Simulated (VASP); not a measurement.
# MoS2 in VASP: settings compared

The runs below take MoS2 through single point, with LDA, PBEsol, PBE.

All numbers are computed with VASP 6.6.1; they aren't measurements. Logs are shortened: lines on timing, memory, paths and dates and some standing lists are left out, and cuts for length are marked.

## Step 1: The cell of the first run

The cell holds a slab with vacuum, 3 atoms: a = 3.120 Å, b = 3.120 Å, c = 30.573 Å, α = 90.00°, β = 90.00°, γ = 120.00°.

## Step 2: Single point, LDA

Input file INCAR:

```
ALGO = Normal ; DIPOL = 0.5 0.5 0.294
EDIFF = 1E-7 ; ENCUT = 520
IDIPOL = 3 ; ISIF = 2
ISMEAR = -1 ; LASPH = True
LCHARG = False ; LDIPOL = True
LREAL = False ; LWAVE = False
NBANDS = 20 ; NELM = 80
PREC = Accurate ; SIGMA = 0.02
```

Input file KPOINTS:

```
k-points
0
Gamma
  12 12 1
```

Input file POSCAR:

```
MoS2
1.0
    3.1198698902      0.0000000000      0.0000000000
   -1.5599349451      2.7018865814      0.0000000000
    0.0000000000      0.0000000000     30.5725179208
Mo S
1 2
Direct
    0.3333333333      0.6666666667      0.2943820337
    0.6666666667      0.3333333333      0.3451820561
    0.6666666667      0.3333333333      0.2435820113
```

Potentials or basis: VASP PAW LDA potentials, release 64 (Mo_sv, S).

Command:

```
$ cat potpaw_LDA.64/Mo_sv/POTCAR potpaw_LDA.64/S/POTCAR > POTCAR
$ mpirun -np 1 vasp_std > vasp.out
```

OUTCAR:

```text
EDIFF = 1E-7
   ENCUT = 520
   ISIF = 2
   ISMEAR = -1
   LASPH = True
   LREAL = False
   NELM = 80
   PREC = Accurate

 ion  position               nearest neighbor table
   1  0.333  0.667  0.294-   2 2.38   3 2.38   2 2.38   3 2.38   2 2.38   3 2.38
   2  0.667  0.333  0.345-   1 2.38   1 2.38   1 2.38
   3  0.667  0.333  0.244-   1 2.38   1 2.38   1 2.38

  LATTYP: Found a hexagonal cell.
 ALAT       =     3.1198698902
 C/A-ratio  =     9.7992925977

  Lattice vectors:

 A1 = (   3.1198698902,   0.0000000000,   0.0000000000)
 A2 = (  -1.5599349451,   2.7018865814,   0.0000000000)
 A3 = (   0.0000000000,   0.0000000000,  30.5725179208)

Analysis of symmetry for initial positions (statically):
=====================================================================
 Subroutine PRICEL returns:
 Original cell was already a primitive cell.

 Routine SETGRP: Setting up the symmetry group for a
 hexagonal supercell.

 Subroutine GETGRP returns: Found 12 space group operations
 (whereof  6 operations were pure point group operations)
 out of a pool of 24 trial point group operations.

The static configuration has the point symmetry C_3v.
 The point group associated with its full space group is D_3h.

Analysis of symmetry for dynamics (positions and initial velocities):
=====================================================================
 Subroutine PRICEL returns:
 Original cell was already a primitive cell.

 Routine SETGRP: Setting up the symmetry group for a
 hexagonal supercell.

 Subroutine GETGRP returns: Found 12 space group operations
 (whereof  6 operations were pure point group operations)
 out of a pool of 24 trial point group operations.

The dynamic configuration has the point symmetry C_3v.
 The point group associated with its full space group is D_3h.

 Subroutine INISYM returns: Found 12 space group operations
 (whereof  6 operations are pure point group operations),
 and found     1 'primitive' translations

----------------------------------------------------------------------------------------

                                     Primitive cell

  volume of cell :     257.7121

  direct lattice vectors                    reciprocal lattice vectors
     3.119869890  0.000000000  0.000000000     0.320526187  0.185055880  0.000000000
    -1.559934945  2.701886581  0.000000000     0.000000000  0.370111761  0.000000000
     0.000000000  0.000000000 30.572517921     0.000000000  0.000000000  0.032709115

  length of vectors
     3.119869890  3.119869890 30.572517921     0.370111761  0.370111761  0.032709115

  position of ions in fractional coordinates (direct lattice)
     0.333333333  0.666666667  0.294382034
     0.666666667  0.333333333  0.345182056
     0.666666667  0.333333333  0.243582011

  ion indices of the primitive-cell ions
   primitive index   ion index
                 1           1
                 2           2
                 3           3

----------------------------------------------------------------------------------------

 KPOINTS: k-points

Automatic generation of k-mesh.
 Grid dimensions read from file:
 generate k-points for:   12   12    1

 Generating k-lattice:

  Cartesian coordinates                     Fractional coordinates (reciprocal lattice)
     0.026710516  0.015421323  0.000000000     0.083333333  0.000000000  0.000000000
     0.000000000  0.030842647  0.000000000     0.000000000  0.083333333  0.000000000
     0.000000000  0.000000000  0.032709115     0.000000000  0.000000000  1.000000000

  Length of vectors
     0.030842647  0.030842647  0.032709115

  Shift w.r.t. Gamma in fractional coordinates (k-lattice)
     0.000000000  0.000000000  0.000000000

 Subroutine IBZKPT returns following result:
 ===========================================

 Found     19 irreducible k-points:

 Following reciprocal coordinates:
            Coordinates               Weight
  0.000000  0.000000  0.000000      1.000000
  0.083333  0.000000  0.000000      6.000000
  0.166667  0.000000  0.000000      6.000000
  0.250000  0.000000  0.000000      6.000000
  0.333333  0.000000  0.000000      6.000000
  0.416667  0.000000  0.000000      6.000000
[... 11 lines left out ...]
  0.333333  0.250000  0.000000     12.000000
  0.333333  0.333333  0.000000      2.000000
   k-points           NKPTS =     19   k-points in BZ     NKDIM =     19   number of bands    NBANDS=     20
   number of dos      NEDOS =    301   number of ions     NIONS =      3
   total plane-waves  NPLWV = 138240
   dimension x,y,z NGX =    24 NGY =   24 NGZ =  240
   dimension x,y,z NGXF=    48 NGYF=   48 NGZF=  480
   ions per type =               1   2
   NGX,Y,Z   is equivalent  to a cutoff of  12.79, 12.79, 13.05 a.u.
   NGXF,Y,Z  is equivalent  to a cutoff of  25.58, 25.58, 26.10 a.u.
 SYSTEM =  unknown system
   PREC   = accura    normal or accurate (medium, high low for compatibility)
   ISTART =      0    job   : 0-new  1-cont  2-samecut
   ICHARG =      2    charge: 1-file 2-atom 10-const
   ISPIN  =      1    spin polarized calculation?
   LNONCOLLINEAR =      F non collinear calculations
   LSORBIT =      F    spin-orbit coupling
   LASPH  =      T    aspherical Exc in radial PAW
   ENCUT  =  520.0 eV  38.22 Ry    6.18 a.u.   5.80  5.80 56.84*2*pi/ulx,y,z
   NELM   =     80;   NELMIN=  2; NELMDL= -5     # of ELM steps
   EDIFF  = 0.1E-06   stopping-criterion for ELM
   LREAL  =      F    real-space projection
   EDIFFG = 0.1E-05   stopping-criterion for IOM
   NSW    =      0    number of steps for IOM
   IBRION =     -1    ionic relax: 0-MD 1-quasi-New 2-CG
   NFREE  =      0    steps in history (QN), initial steepest desc. (CG)
   ISIF   =      2    stress and relaxation
   ISYM   =      2    0-nonsym 1-usesym 2-fastsym
   POTIM  = 0.5000    time-step for ionic-motion
   TEBEG  =    0.0;   TEEND  =   0.0 temperature during run
   PSTRESS=    0.0 pullay stress
   NELECT =      26.0000    total number of electrons
   NUPDOWN=      -1.0000    fix difference up-down
   EMIN   =  10.00;   EMAX   =-10.00  energy-range for DOS
   EFERMI =   0.00;   METHOD = LEGACY
   ISMEAR =    -1;   SIGMA  =   0.02  broadening in eV -4-tet -1-fermi 0-gaus
   EFERMI_NEDOS =   21; number of points for ismear=-14 and -15
   IALGO  =     38    algorithm
   IMIX   =      4    mixing-type and parameters
     AMIX     =   0.40;   BMIX     =  1.00
     AMIX_MAG =   1.60;   BMIX_MAG =  1.00
  volume/ion in A,a.u.               =      85.90       579.71
  Fermi-wavevector in a.u.,A,eV,Ry     =   0.762116  1.440190  7.902544  0.580821
  Thomas-Fermi vector in A             =   1.861506
   LORBIT       =      0    0 simple, 1 ext, 2 COOP (PROOUT), +10 PAW based schemes
   GGA     = CA    functional components
   LHFCALC =     F    Hartree Fock is set to
   AEXX    =    0.0000 exact exchange contribution
   IVDW    =     0    specifies the selected vdW correction
   LEPSILON=     F    determine dielectric tensor
   LRPA    =     F    only Hartree local field effects (RPA)
 non-spin polarized calculation
  energy-cutoff  :      520.00
  volume of cell :      257.71
 maximum number of plane-waves:      6973
 NGX is ok and might be reduce to    24
   NGX = 11   NGY = 11   NGZ =113

 dipolmoment           0.000000      0.000000     -0.000001 electrons x Angstroem

 number of electron      26.0000000 magnetization

 dipolmoment           0.000000      0.000000      0.000001 electrons x Angstroem

 Free energy of the ion-electron system (eV)
  ---------------------------------------------------
  ext. energy  EPLUGINS =         0.00000000
  ---------------------------------------------------
  free energy    TOTEN  =       -24.36660915 eV

  energy without entropy =      -24.36660915  energy(sigma->0) =      -24.36660915

 E-fermi :  -2.9419     XC(G=0):  -2.6045

 val. band max:       -3.4929160198   @ k =   0.3333   0.3333   0.0000
 cond. band min:      -1.6229728555   @ k =   0.3333   0.3333   0.0000
 fundamental gap:      1.8699431642
 Fermi energy:        -2.9418713973

 k-point     1 :       0.0000    0.0000    0.0000
  band No.  band energies     occupation
      1     -63.8980      2.00000
      2     -38.2949      2.00000
      3     -37.9977      2.00000
      4     -37.9977      2.00000
      5     -17.7324      2.00000
      6     -16.3369      2.00000
[... 12 lines left out ...]
     19       2.2712      0.00000
     20       2.7280      0.00000

 k-point     2 :       0.0833    0.0000    0.0000
  band No.  band energies     occupation
      1     -63.8946      2.00000
      2     -38.2885      2.00000
      3     -38.0301      2.00000
      4     -38.0050      2.00000
      5     -17.6191      2.00000
      6     -16.2917      2.00000
[... 12 lines left out ...]
     19       2.4117      0.00000
     20       2.8806      0.00000

 k-point     3 :       0.1667    0.0000    0.0000
  band No.  band energies     occupation
      1     -63.8854      2.00000
      2     -38.2709      2.00000
      3     -38.1180      2.00000
      4     -38.0249      2.00000
      5     -17.2967      2.00000
      6     -16.1631      2.00000
[... 12 lines left out ...]
     19       2.8200      0.00000
     20       3.3104      0.00000

 k-point     4 :       0.2500    0.0000    0.0000
  band No.  band energies     occupation
      1     -63.8727      2.00000
      2     -38.2467      2.00000
      3     -38.2362      2.00000
      4     -38.0520      2.00000
      5     -16.8176      2.00000
      6     -15.9737      2.00000
[... 314 lines left out ...]
 k-point    18 :       0.3333    0.2500    0.0000
  band No.  band energies     occupation
      1     -63.8425      2.00000
      2     -38.3862      2.00000
      3     -38.2424      2.00000
      4     -38.1893      2.00000
      5     -15.4134      2.00000
      6     -15.3898      2.00000
[... 12 lines left out ...]
     19       4.8326      0.00000
     20       5.8347      0.00000

 k-point    19 :       0.3333    0.3333    0.0000
  band No.  band energies     occupation
      1     -63.8408      2.00000
      2     -38.3510      2.00000
      3     -38.2972      2.00000
      4     -38.1861      2.00000
      5     -15.3425      2.00000
      6     -15.3226      2.00000
[... 12 lines left out ...]
     19       4.1215      0.00000
     20       6.1028      0.00000

------------------------ aborting loop because EDIFF is reached ----------------------------------------

 vacuum level on the upper side and lower side of the slab       (xc-potential included)        -0.008        -0.008

  FORCE on cell =-STRESS in cart. coord.  units (eV):
  Direction    XX          YY          ZZ          XY          YZ          ZX
  --------------------------------------------------------------------------------------
  -------------------------------------------------------------------------------------
  Total        0.0436376      0.0436376      0.0102088     -0.0000000      0.0000000      0.0000000
  in kB        0.2712918      0.2712918      0.0634671     -0.0000000      0.0000000      0.0000000
  external PRESSURE =       0.2020169 kB  Pullay stress =       0.0000000 kB

 VOLUME and BASIS-vectors are now :
 -----------------------------------------------------------------------------
  energy-cutoff  :      520.00
  volume of cell :      257.71
      direct lattice vectors                 reciprocal lattice vectors
     3.119869890  0.000000000  0.000000000     0.320526187  0.185055880  0.000000000
    -1.559934945  2.701886581  0.000000000     0.000000000  0.370111761  0.000000000
     0.000000000  0.000000000 30.572517921     0.000000000  0.000000000  0.032709115

 POSITION                                       TOTAL-FORCE (eV/Angst)
 -----------------------------------------------------------------------------------
     -0.00000      1.80126      9.00000         0.000000     -0.000000      0.000000
      1.55993      0.90063     10.55308        -0.000000     -0.000000      0.011621
      1.55993      0.90063      7.44692        -0.000000      0.000000     -0.011621
 -----------------------------------------------------------------------------------
    total drift:                                0.000000     -0.000000      0.000063

  FREE ENERGIE OF THE ION-ELECTRON SYSTEM (eV)
  ---------------------------------------------------
  free  energy   TOTEN  =       -24.3666091497 eV

  energy  without entropy=      -24.3666091497  energy(sigma->0) =      -24.36660915

 vacuum level on the upper side and lower side of the slab         2.652         2.652
```

It took 3.4 min on 1 thread of Intel Xeon Platinum 8259CL at 2.50GHz (Skylake/Cascade Lake), shared host; peak memory 0.33 GiB.

Results:

| Quantity | Value |
| --- | --- |
| Free energy | -24.3666 eV |
| Largest force | 0.012 eV/Å |
| Band gap on the k mesh | 1.87 eV |

Forces in eV/Å, atoms in the order of the input:
```
Mo   0.000  0.000  0.000
S    0.000  0.000  0.012
S    0.000  0.000 -0.012
```

[end of part 1 of 2]
